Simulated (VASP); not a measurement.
Runs of VASP 6.6.1 on ZrTa. The structure is that of space group Fd-3m (No. 227), or close to it. The cells are those of the table. 

| task | cell | k mesh | cutoff (eV) | gap on the mesh (eV) | pressure (GPa) | relaxed volume (Å³/atom) |
| --- | --- | --- | --- | --- | --- | --- |
| single point | a = 4.838 Å, angles 60.0°, 4 atoms | 4 × 4 × 4 | 520 | none | 0.1 | - |
| relaxation of cell and atoms | relaxed from a = 4.643 Å, angles 60.0°, 4 atoms | 4 × 4 × 4 | 600 | none | -0.1 | 20.05 |
| single point | a = 4.855 Å, angles 60.0°, 4 atoms | 12 × 12 × 12 | 520 | none | 0.0 | - |
| single point | a = 4.643 Å, angles 60.0°, 4 atoms | 6 × 6 × 6 | 520 | none | (a) | - |
| relaxation of cell and atoms | relaxed from a = 4.838 Å, angles 60.0°, 4 atoms | 12 × 12 × 12 | 600 | none | 0.0 | 20.23 |

Alike in all rows: level PBE; potentials or basis VASP PAW PBE potentials, release 64 (Zr_sv, Ta_pv); no spin polarisation; smearing gaussian 0.1 eV.

Q: Estimate the missing entries.

A: (a) 22.4.

Caveats: some runs use coarse meshes; spin-orbit coupling is left out, which moves the levels of the heavy elements; the cell stands under pressure (at least some runs).

A k mesh can miss the band edges, and the runs leave out spin-orbit coupling on Ta, Zr.

A gap of «none» marks levels without a gap at the run's occupations.

Wall time of the runs with 4 atoms in the input: PBE single point (3 runs), 18 s to 2.2 min each; PBE cell relaxation (2 runs), 2.2 to 11 min each. They ran on one MPI rank of Intel Xeon 6975P-C (Granite Rapids). Launch command: `mpirun -np 1 vasp_std > vasp.out`. This isn't a like-for-like benchmark. The hosts were shared with other jobs.
